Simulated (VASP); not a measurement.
N, 1 atom in the cell. It takes space group Pm-3m (No. 221, cubic). The conventional cell has a = 1.889 Å, b = 1.889 Å, c = 1.889 Å, α = 90.00°, β = 90.00°, γ = 90.00°. N (site symmetry m-3m) has 6 N at 1.89 Å within 2.5 Å. 

| Quantity | Value |
| --- | --- |
| Program | VASP 6.6.1 |
| Task | relaxation of cell and atoms |
| Functional | r2SCAN |
| Potentials or basis | VASP PAW PBE potentials, release 64 (N) |
| Cutoff | 660 eV |
| k mesh | 10 × 10 × 10 |
| Occupations | gaussian, width 0.1 eV |
| Spin | no spin polarisation |
| Dipole correction | no |
| Further INCAR settings | ALGO = Normal; EDIFF = 1e-07; IBRION = 2; EDIFFG = -0.05; NSW = 80; ISIF = 3 |

Potentials or basis: VASP PAW PBE potentials, release 64 (N).

Launch:

```console
$ cat potpaw_PBE.64/N/POTCAR > POTCAR
$ cp INCAR.step1 INCAR
$ mpirun -np 1 vasp_std > vasp.out
$ cp INCAR.step2 INCAR
$ mpirun -np 1 vasp_std > vasp.out
```

Hardware: 1 thread of Intel Xeon 8481C (shared host).

**Question.** Estimate the wall time of this run.

**Answer.** Run time: 13 s on 1 thread of Intel Xeon 8481C, on a shared host, peak memory 0.11 GiB. Counts: k points 56, ion steps 3.
